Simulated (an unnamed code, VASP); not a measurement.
Ca3TiN3 in VASP and in the unnamed code

The input INCAR:

```
  ALGO = Normal
  EDIFF = 1E-6
  EDIFFG = -0.025
  ENCUT = 600
  GGA = PE
  IBRION = 2
  ISIF = 3
  ISMEAR = 0
  KPAR = 4
  LASPH = True
  LCHARG = False
  LREAL = False
  LWAVE = False
  NELM = 60
  NSW = 80
  PREC = Accurate
  SIGMA = 0.2
```

File KPOINTS:

```
k-points
0
Gamma
  4 4 4
```

Contents of POSCAR:

```
Ca3TiN3
1.0
   -0.0953887588     -0.0856678529      4.9794009572
    4.3938182670     -5.0923475298      0.0062153444
    4.4053504001      5.1019929875     -0.1747427019
Ca Ti N
6 2 6
Direct
    0.7306394513      0.8764554770      0.1078939240
    0.7565365375      0.8234990360      0.6198047619
    0.7550831452      0.4071076721      0.1721325526
    0.2570576754      0.0849129146      0.9009182304
    0.2287612224      0.6203302513      0.8357969022
    0.2603304802      0.1833036068      0.4039374638
    0.7576011962      0.3197411405      0.6875970207
    0.2282584388      0.6844519406      0.2994145108
    0.7398236636      0.1362523741      0.8909868575
    0.7518660730      0.5836423276      0.8075973784
    0.7364055736      0.1732188074      0.4292864781
    0.2648969850      0.8750085649      0.1058918621
    0.2895322446      0.4267843841      0.1797371070
    0.2432073131      0.8052915029      0.5590049506
```

Input for the unnamed code:

```yaml
crystal:
  lattice:
    - [-0.0953887588, -0.0856678529, 4.9794009572]
    - [4.393818267, -5.0923475298, 0.0062153444]
    - [4.4053504001, 5.1019929875, -0.1747427019]
  atoms:
    - { symbol: Ca, position: [0.7306394513, 0.876455477, 0.107893924] }
    - { symbol: Ca, position: [0.7565365375, 0.823499036, 0.6198047619] }
    - { symbol: Ca, position: [0.7550831452, 0.4071076721, 0.1721325526] }
    - { symbol: Ca, position: [0.2570576754, 0.0849129146, 0.9009182304] }
    - { symbol: Ca, position: [0.2287612224, 0.6203302513, 0.8357969022] }
    - { symbol: Ca, position: [0.2603304802, 0.1833036068, 0.4039374638] }
    - { symbol: Ti, position: [0.7576011962, 0.3197411405, 0.6875970207] }
    - { symbol: Ti, position: [0.2282584388, 0.6844519406, 0.2994145108] }
    - { symbol: "N", position: [0.7398236636, 0.1362523741, 0.8909868575] }
    - { symbol: "N", position: [0.751866073, 0.5836423276, 0.8075973784] }
    - { symbol: "N", position: [0.7364055736, 0.1732188074, 0.4292864781] }
    - { symbol: "N", position: [0.264896985, 0.8750085649, 0.1058918621] }
    - { symbol: "N", position: [0.2895322446, 0.4267843841, 0.179737107] }
    - { symbol: "N", position: [0.2432073131, 0.8052915029, 0.5590049506] }
basis:
  ecutwfc: 420
kpoints:
  mp_grid: { grid: [4, 4, 4] }
hamiltonian:
  xc: pbe
scf:
  occupations: { method: gaussian, width: 0.2 }
  lower_state_search: "off"
output:
  forces: true
  stress: true
  eigenvalues: true
relax:
  adjacent_minimum: "off"
  f_tol: 0.025
  max_steps: 60
  cell: { stress_tol: 0.25 }
```

Change from the starting cell: cell x1, atoms moved at random (sigma 0.1 Å) and cell strained at random (1.5 %), then relaxed without symmetry.

Alike in both runs: task relaxation of cell and atoms; functional PBE; k mesh 4 × 4 × 4; occupations gaussian, width 0.2 eV; no spin polarisation.

|  | VASP | unnamed code |
| --- | --- | --- |
| version | VASP 6.6.1 | unnamed code |
| potentials or method | VASP PAW PBE potentials, release 64 (Ca_sv, Ti_sv, N) | scalar-relativistic, plane waves, PAW |
| plane-wave cutoff (eV) | 600 | 420 |
| valence electrons in the cell | 114 | 114 |

VASP gave:

```
gap on the k mesh at the Fermi level, each at its own relaxed structure (eV)  : none
relaxed volume (Å³/atom)                                                      : 16.77
relaxed length of the cell vector where the two differ most in proportion (Å) : 6.896
```

Question: What did the unnamed code give for the same quantities?

Answer: gap on the k mesh at the Fermi level, each at its own relaxed structure (eV): none; relaxed volume (Å³/atom): 16.73; relaxed length of the cell vector where the two differ most in proportion (Å): 6.887.

A gap of «none» marks a metal or a gap that the smearing closes.

How long it took:

- unnamed code: 239 s of wall time on 1 thread of an Intel Xeon 6975P-C (Granite Rapids), started by `dft run input.yaml --threads 1 --pin off --max-ram 2560MiB --backend cpu --events-out ev --progress --plain --runs-dir out`.

Each run was timed once on a shared host, so it is rough. The unnamed code's time covers its whole relaxation, of 9 steps. The unnamed code was a development build.
